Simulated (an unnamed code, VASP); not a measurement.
**BaNbI6: VASP beside the unnamed code**

```
Ba Nb I
1.0
     0.00000    6.50000    6.50000
     6.50000    0.00000    6.50000
     6.50000    6.50000    0.00000
Ba Nb I
1 1 6
Direct
  0.00000 0.00000 0.00000
  0.50000 0.50000 0.50000
  0.74347 0.25653 0.25653
  0.25653 0.74347 0.25653
  0.25653 0.25653 0.74347
  0.25653 0.74347 0.74347
  0.74347 0.25653 0.74347
  0.74347 0.74347 0.25653
```

Alike in both runs: task single point; functional PBE; k mesh 2 × 2 × 2; occupations gaussian, width 0.1 eV; no spin polarisation.

```csv
,VASP,unnamed code
version,VASP 6.6.1,unnamed code
potentials or method,"VASP PAW PBE potentials, release 64 (Ba_sv, Nb_sv, I)","scalar-relativistic, plane waves, PAW"
plane-wave cutoff (eV),520,420
valence electrons in the cell,65,125
```

The unnamed code gave:

```
gap on the k mesh at the Fermi level (eV) : none
pressure (GPa)                            : -2.5
rms of the force components (eV/Å)        : 0.874
```

Task: What did VASP give for the same quantities?

Result: gap on the k mesh at the Fermi level (eV): none; pressure (GPa): -2.4; rms of the force components (eV/Å): 0.898.

Atom by atom the forces differ by 0.024 eV/Å (rms over components). A gap of «none» marks a metal or a gap that the smearing closes. VASP's potentials hold 65 valence electrons a cell and the unnamed code's 125, so a difference there can come from the potentials and not from the codes.

The k mesh is coarse, so the values compare programs but aren't converged. Neither program's run includes spin-orbit coupling.

Cost of the runs:

|  | VASP | unnamed code |
| --- | --- | --- |
| wall time | not given | 11 s |
| run on | 1 core | 1 thread |
| processor | virtual AMD Turin | AMD EPYC 7R43 (Zen 3) |
| launch command | `mpirun -np 1 vasp_std > vasp.out` | `dft run input.yaml --threads 1 --pin off --max-ram 2048MiB --backend cpu --events-out ev --progress --plain --runs-dir out` |

Each run was timed once on a shared host, so it is rough. A time includes anything else that the run computed. The unnamed code was a development build.
